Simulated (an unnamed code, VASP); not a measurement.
## Mg in VASP and in the unnamed code

```
Mg
1.0
     3.15068    0.00000    0.00000
    -1.57534    2.72857    0.00000
     0.00000    0.00000    5.02416
Mg
2
Direct
  0.33333 0.66667 0.25000
  0.66667 0.33333 0.75000
```

Alike in both runs: functional LDA; k mesh 12 × 12 × 8; occupations gaussian, width 0.1 eV; no spin polarisation.

The unnamed code relaxed the structure, and its values are those at the end. VASP's run is a single point on that final structure, the one shown.

|  | VASP | unnamed code |
| --- | --- | --- |
| version | VASP 6.6.1 | unnamed code |
| potentials or method | VASP PAW LDA potentials, release 64 (Mg), cutoff 520 eV | scalar-relativistic, plane waves, PAW |
| valence electrons in the cell | 4 | 20 |

The unnamed code gave:

| Item | Value |
| --- | --- |
| gap on the k mesh at the Fermi level (eV) | none |
| pressure (GPa) | 0.0 |

**Question.** Which values does VASP return?

**Answer.** gap on the k mesh at the Fermi level (eV): none; pressure (GPa): -0.3.

LDA's correlation is that of Perdew and Zunger in VASP and of Perdew and Wang (1992) in the unnamed code. A gap of «none» marks a metal or a gap that the smearing closes. VASP's potentials hold 4 valence electrons a cell and the unnamed code's 20, so a difference there can come from the potentials and not from the codes.

Time and hardware:

|  | VASP | unnamed code |
| --- | --- | --- |
| wall time | not given | 3.5 s |
| run on | 1 core | 4 threads |
| processor | AMD EPYC 7R13 (Zen 3) | Arm Neoverse V2 |
| launch command | `mpirun -np 1 vasp_std > vasp.out` | `dft run input.yaml --threads 4 --pin off --max-ram 10240MiB --backend cpu --events-out ev --progress --plain --runs-dir out` |

Each run was timed once on a shared host, so it is rough. The unnamed code's time covers its whole relaxation, of 5 steps. The unnamed code was a development build. These times show the scale of the cost.
